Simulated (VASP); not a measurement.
# AlRu4 (F-43m) in VASP: single point with PBE

Aim: the single point of AlRu4 with PBE.

Everything below comes from runs of VASP 6.6.1. Logs are shortened: lines on timing, memory, paths and dates and some standing lists are left out, and cuts for length are marked.

### 1 The cell of the first run

It takes space group F-43m (No. 216, cubic). Conventional cell: a = 7.102 Å, b = 7.102 Å, c = 7.102 Å, α = 90.00°, β = 90.00°, γ = 90.00°. Al (site symmetry -43m) has 12 Ru at 2.94 Å within 3.9 Å. Within 3.3 Å of Ru (site symmetry 3m) lie 6 Ru at 2.51 Å and 3 Al at 2.94 Å.

The cell was generated, and may not be a known phase.

### 2 Single point, PBE

INCAR

```
SYSTEM = AlRu4
PREC = Accurate
ENCUT = 500
EDIFF = 1E-6
ISMEAR = 0
SIGMA = 0.2
LREAL = .False.
LASPH = .True.
NELM = 120
ALGO = Normal
ISIF = 2
LWAVE = .False.
LCHARG = .False.
GGA = PE
NBANDS = 38
GGA_COMPAT = .False.
```

KPOINTS

```
regular mesh
0
Gamma
  4 4 4
  0 0 0
```

POSCAR

```
AlRu4
1.0
    0.0000000000      3.5508584859      3.5508584859
    3.5508584859      0.0000000000      3.5508584859
    3.5508584859      3.5508584859      0.0000000000
Al Ru
1 4
Direct
    0.5000000000      0.5000000000      0.5000000000
    0.1248082815      0.1248082815      0.1248082815
    0.1248082815      0.1248082815      0.6255751554
    0.1248082815      0.6255751554      0.1248082815
    0.6255751554      0.1248082815      0.1248082815
```

Potentials or basis: VASP PAW PBE potentials, release 64 (Al, Ru_pv).

Started as:

```bash
$ cat potpaw_PBE.64/Al/POTCAR potpaw_PBE.64/Ru_pv/POTCAR > POTCAR
$ mpirun -np 1 vasp_std > vasp.out
```

OUTCAR:

```text
SYSTEM = AlRu4
   PREC = Accurate
   ENCUT = 500
   EDIFF = 1E-6
   ISMEAR = 0
   LREAL = .False.
   LASPH = .True.
   NELM = 120
   ISIF = 2
   GGA = PE

 ion  position               nearest neighbor table
   1  0.500  0.500  0.500-   3 2.94   4 2.94   3 2.94   5 2.94   4 2.94   5 2.94   2 2.94   2 2.94
                             2 2.94   3 2.94   4 2.94   5 2.94
   2  0.125  0.125  0.125-   3 2.51   4 2.51   5 2.51   5 2.51   4 2.51   3 2.51   1 2.94   1 2.94
                             1 2.94
   3  0.125  0.125  0.626-   2 2.51   4 2.51   5 2.51   4 2.51   5 2.51   2 2.51   1 2.94   1 2.94
                             1 2.94
   4  0.125  0.626  0.125-   2 2.51   3 2.51   5 2.51   5 2.51   3 2.51   2 2.51   1 2.94   1 2.94
                             1 2.94
   5  0.626  0.125  0.125-   2 2.51   3 2.51   4 2.51   4 2.51   3 2.51   2 2.51   1 2.94   1 2.94
                             1 2.94

  LATTYP: Found a face centered cubic cell.
 ALAT       =     7.1017169718

  Lattice vectors:

 A1 = (   0.0000000000,   3.5508584859,   3.5508584859)
 A2 = (   3.5508584859,   0.0000000000,   3.5508584859)
 A3 = (   3.5508584859,   3.5508584859,   0.0000000000)

Analysis of symmetry for initial positions (statically):
=====================================================================
 Subroutine PRICEL returns:
 Original cell was already a primitive cell.

 Routine SETGRP: Setting up the symmetry group for a
 face centered cubic supercell.

 Subroutine GETGRP returns: Found 24 space group operations
 (whereof 24 operations were pure point group operations)
 out of a pool of 48 trial point group operations.

The static configuration has the point symmetry T_d .

Analysis of symmetry for dynamics (positions and initial velocities):
=====================================================================
 Subroutine PRICEL returns:
 Original cell was already a primitive cell.

 Routine SETGRP: Setting up the symmetry group for a
 face centered cubic supercell.

 Subroutine GETGRP returns: Found 24 space group operations
 (whereof 24 operations were pure point group operations)
 out of a pool of 48 trial point group operations.

The dynamic configuration has the point symmetry T_d .

 Subroutine INISYM returns: Found 24 space group operations
 (whereof 24 operations are pure point group operations),
 and found     1 'primitive' translations

----------------------------------------------------------------------------------------

                                     Primitive cell

  volume of cell :      89.5427

  direct lattice vectors                    reciprocal lattice vectors
     0.000000000  3.550858486  3.550858486    -0.140811019  0.140811019  0.140811019
     3.550858486  0.000000000  3.550858486     0.140811019 -0.140811019  0.140811019
     3.550858486  3.550858486  0.000000000     0.140811019  0.140811019 -0.140811019

  length of vectors
     5.021672229  5.021672229  5.021672229     0.243891838  0.243891838  0.243891838

  position of ions in fractional coordinates (direct lattice)
     0.500000000  0.500000000  0.500000000
     0.124808282  0.124808282  0.124808282
     0.124808282  0.124808282  0.625575155
     0.124808282  0.625575155  0.124808282
     0.625575155  0.124808282  0.124808282

  ion indices of the primitive-cell ions
   primitive index   ion index
                 1           1
                 2           2
                 3           3
                 4           4
                 5           5

----------------------------------------------------------------------------------------

 KPOINTS: regular mesh

Automatic generation of k-mesh.
 Grid dimensions read from file:
 generate k-points for:    4    4    4

 Generating k-lattice:

  Cartesian coordinates                     Fractional coordinates (reciprocal lattice)
    -0.035202755  0.035202755  0.035202755     0.250000000  0.000000000  0.000000000
     0.035202755 -0.035202755  0.035202755     0.000000000  0.250000000  0.000000000
     0.035202755  0.035202755 -0.035202755     0.000000000  0.000000000  0.250000000

  Length of vectors
     0.060972960  0.060972960  0.060972960

  Shift w.r.t. Gamma in fractional coordinates (k-lattice)
     0.000000000  0.000000000  0.000000000

 Subroutine IBZKPT returns following result:
 ===========================================

 Found      8 irreducible k-points:

 Following reciprocal coordinates:
            Coordinates               Weight
  0.000000  0.000000  0.000000      1.000000
  0.250000  0.000000  0.000000      8.000000
  0.500000  0.000000  0.000000      4.000000
  0.250000  0.250000  0.000000      6.000000
  0.500000  0.250000  0.000000     24.000000
 -0.250000  0.250000  0.000000     12.000000
  0.500000  0.500000  0.000000      3.000000
 -0.250000  0.500000  0.250000      6.000000
   k-points           NKPTS =      8   k-points in BZ     NKDIM =      8   number of bands    NBANDS=     38
   number of dos      NEDOS =    301   number of ions     NIONS =      5
   total plane-waves  NPLWV =  64000
   dimension x,y,z NGX =    40 NGY =   40 NGZ =   40
   dimension x,y,z NGXF=    80 NGYF=   80 NGZF=   80
   ions per type =               1   4
   NGX,Y,Z   is equivalent  to a cutoff of  13.24, 13.24, 13.24 a.u.
   NGXF,Y,Z  is equivalent  to a cutoff of  26.48, 26.48, 26.48 a.u.
 SYSTEM =  AlRu4
   PREC   = accura    normal or accurate (medium, high low for compatibility)
   ISTART =      0    job   : 0-new  1-cont  2-samecut
   ICHARG =      2    charge: 1-file 2-atom 10-const
   ISPIN  =      1    spin polarized calculation?
   LNONCOLLINEAR =      F non collinear calculations
   LSORBIT =      F    spin-orbit coupling
   LASPH  =      T    aspherical Exc in radial PAW
   ENCUT  =  500.0 eV  36.75 Ry    6.06 a.u.   9.16  9.16  9.16*2*pi/ulx,y,z
   NELM   =    120;   NELMIN=  2; NELMDL= -5     # of ELM steps
   EDIFF  = 0.1E-05   stopping-criterion for ELM
   LREAL  =      F    real-space projection
   EDIFFG = 0.1E-04   stopping-criterion for IOM
   NSW    =      0    number of steps for IOM
   IBRION =     -1    ionic relax: 0-MD 1-quasi-New 2-CG
   NFREE  =      0    steps in history (QN), initial steepest desc. (CG)
   ISIF   =      2    stress and relaxation
   ISYM   =      2    0-nonsym 1-usesym 2-fastsym
   POTIM  = 0.5000    time-step for ionic-motion
   TEBEG  =    0.0;   TEEND  =   0.0 temperature during run
   PSTRESS=    0.0 pullay stress
   NELECT =      59.0000    total number of electrons
   NUPDOWN=      -1.0000    fix difference up-down
   EMIN   =  10.00;   EMAX   =-10.00  energy-range for DOS
   EFERMI =   0.00;   METHOD = LEGACY
   ISMEAR =     0;   SIGMA  =   0.20  broadening in eV -4-tet -1-fermi 0-gaus
   EFERMI_NEDOS =   21; number of points for ismear=-14 and -15
   IALGO  =     38    algorithm
   IMIX   =      4    mixing-type and parameters
     AMIX     =   0.40;   BMIX     =  1.00
     AMIX_MAG =   1.60;   BMIX_MAG =  1.00
  volume/ion in A,a.u.               =      17.91       120.85
  Fermi-wavevector in a.u.,A,eV,Ry     =   1.424565  2.692037 27.611448  2.029384
  Thomas-Fermi vector in A             =   2.545042
   LORBIT       =      0    0 simple, 1 ext, 2 COOP (PROOUT), +10 PAW based schemes
   GGA     = PE    functional components
   LHFCALC =     F    Hartree Fock is set to
   AEXX    =    0.0000 exact exchange contribution
   IVDW    =     0    specifies the selected vdW correction
   LEPSILON=     F    determine dielectric tensor
   LRPA    =     F    only Hartree local field effects (RPA)
 non-spin polarized calculation
 Gauss-broadening in eV      SIGMA  =   0.20
  energy-cutoff  :      500.00
  volume of cell :       89.54
 maximum number of plane-waves:      2281
 NGX is ok and might be reduce to    40

 number of electron      59.0000001 magnetization

 Free energy of the ion-electron system (eV)
  ---------------------------------------------------
  ext. energy  EPLUGINS =         0.00000000
  ---------------------------------------------------
  free energy    TOTEN  =       -36.85326502 eV

  energy without entropy =      -36.66150275  energy(sigma->0) =      -36.75738388

 E-fermi :   8.1508     XC(G=0): -11.5863

 val. band max:        8.0658254534   @ k =   0.2500   0.0000   0.0000
 cond. band min:       8.1534482252   @ k =  -0.2500   0.2500   0.0000
 fundamental gap:      0.0876227718
 Fermi energy:         8.1507964801

 k-point     1 :       0.0000    0.0000    0.0000
  band No.  band energies     occupation
      1     -35.9920      2.00000
      2     -35.0692      2.00000
      3     -35.0692      2.00000
      4     -35.0692      2.00000
      5     -34.7504      2.00000
      6     -34.7504      2.00000
[... 30 lines left out ...]
     37      11.2368      0.00000
     38      12.8908      0.00000

 k-point     2 :       0.2500    0.0000    0.0000
  band No.  band energies     occupation
      1     -35.8556      2.00000
      2     -35.0396      2.00000
      3     -35.0111      2.00000
      4     -35.0111      2.00000
      5     -34.7103      2.00000
      6     -34.7103      2.00000
[... 30 lines left out ...]
     37      11.2479      0.00000
     38      13.1635      0.00000

 k-point     3 :       0.5000    0.0000    0.0000
  band No.  band energies     occupation
      1     -35.6917      2.00000
      2     -34.9564      2.00000
      3     -34.9564      2.00000
      4     -34.9382      2.00000
      5     -34.6777      2.00000
      6     -34.5405      2.00000
[... 30 lines left out ...]
     37      11.2360      0.00000
     38      13.4927      0.00000

 k-point     4 :       0.2500    0.2500    0.0000
  band No.  band energies     occupation
      1     -35.7966      2.00000
      2     -35.1119      2.00000
      3     -34.9480      2.00000
      4     -34.9480      2.00000
      5     -34.7434      2.00000
      6     -34.6707      2.00000
[... 30 lines left out ...]
     37      11.7456      0.00000
     38      11.7456      0.00000

 k-point     5 :       0.5000    0.2500    0.0000
  band No.  band energies     occupation
      1     -35.5801      2.00000
      2     -35.1527      2.00000
      3     -34.8608      2.00000
      4     -34.8496      2.00000
      5     -34.6751      2.00000
      6     -34.6228      2.00000
[... 30 lines left out ...]
     37      11.8294      0.00000
     38      13.7270      0.00000

 k-point     6 :      -0.2500    0.2500    0.0000
  band No.  band energies     occupation
      1     -35.6704      2.00000
      2     -35.0839      2.00000
      3     -34.9258      2.00000
      4     -34.9054      2.00000
      5     -34.7022      2.00000
      6     -34.6325      2.00000
[... 30 lines left out ...]
     37      11.8815      0.00000
     38      13.7973      0.00000

 k-point     7 :       0.5000    0.5000    0.0000
  band No.  band energies     occupation
      1     -35.3722      2.00000
      2     -35.3590      2.00000
      3     -34.6919      2.00000
      4     -34.6919      2.00000
      5     -34.6712      2.00000
      6     -34.6636      2.00000
[... 30 lines left out ...]
     37      11.8582      0.00000
     38      11.8582      0.00000

 k-point     8 :      -0.2500    0.5000    0.2500
  band No.  band energies     occupation
      1     -35.3586      2.00000
      2     -35.3448      2.00000
      3     -34.8145      2.00000
      4     -34.8123      2.00000
      5     -34.6404      2.00000
      6     -34.6304      2.00000
[... 30 lines left out ...]
     37      12.8146      0.00000
     38      13.7999      0.00000

------------------------ aborting loop because EDIFF is reached ----------------------------------------

  FORCE on cell =-STRESS in cart. coord.  units (eV):
  Direction    XX          YY          ZZ          XY          YZ          ZX
  --------------------------------------------------------------------------------------
  -------------------------------------------------------------------------------------
  Total        0.0752461      0.0752461      0.0752461      0.0000000     -0.0000000      0.0000000
  in kB        1.3463702      1.3463702      1.3463702      0.0000000     -0.0000000      0.0000000
  external PRESSURE =       1.3463702 kB  Pullay stress =       0.0000000 kB

 VOLUME and BASIS-vectors are now :
 -----------------------------------------------------------------------------
  energy-cutoff  :      500.00
  volume of cell :       89.54
      direct lattice vectors                 reciprocal lattice vectors
     0.000000000  3.550858486  3.550858486    -0.140811019  0.140811019  0.140811019
     3.550858486  0.000000000  3.550858486     0.140811019 -0.140811019  0.140811019
     3.550858486  3.550858486  0.000000000     0.140811019  0.140811019 -0.140811019

 POSITION                                       TOTAL-FORCE (eV/Angst)
 -----------------------------------------------------------------------------------
      3.55086      3.55086      3.55086        -0.000000      0.000000      0.000000
      0.88635      0.88635      0.88635         0.002201      0.002201      0.002201
      2.66451      2.66451      0.88635        -0.002201     -0.002201      0.002201
      2.66451      0.88635      2.66451        -0.002201      0.002201     -0.002201
      0.88635      2.66451      2.66451         0.002201     -0.002201     -0.002201
 -----------------------------------------------------------------------------------
    total drift:                                0.000001      0.000001      0.000001

  FREE ENERGIE OF THE ION-ELECTRON SYSTEM (eV)
  ---------------------------------------------------
  free  energy   TOTEN  =       -36.8532650208 eV

  energy  without entropy=      -36.6615027475  energy(sigma->0) =      -36.75738388
```

Run time: 36 s. Hardware: 1 thread of Intel Xeon 8481C, shared host; peak memory 0.24 GiB.

What came out:

* Free energy: -36.8533 eV
* Pressure: 0.1 GPa
* Largest force: 0.004 eV/Å
* Band gap on the k mesh: zero (an odd number of electrons rules out a gap without spin polarisation)

Forces in eV/Å, atoms in the order of the input:
```
Al   0.000  0.000  0.000
Ru   0.002  0.002  0.002
Ru  -0.002 -0.002  0.002
Ru  -0.002  0.002 -0.002
Ru   0.002 -0.002 -0.002
```

Caveat: the k points lie up to 0.38 Å⁻¹ apart, too coarse for converged energies and pressures of a metal.

The gap in the log of VASP goes by the Fermi energy; the results here count the filled bands.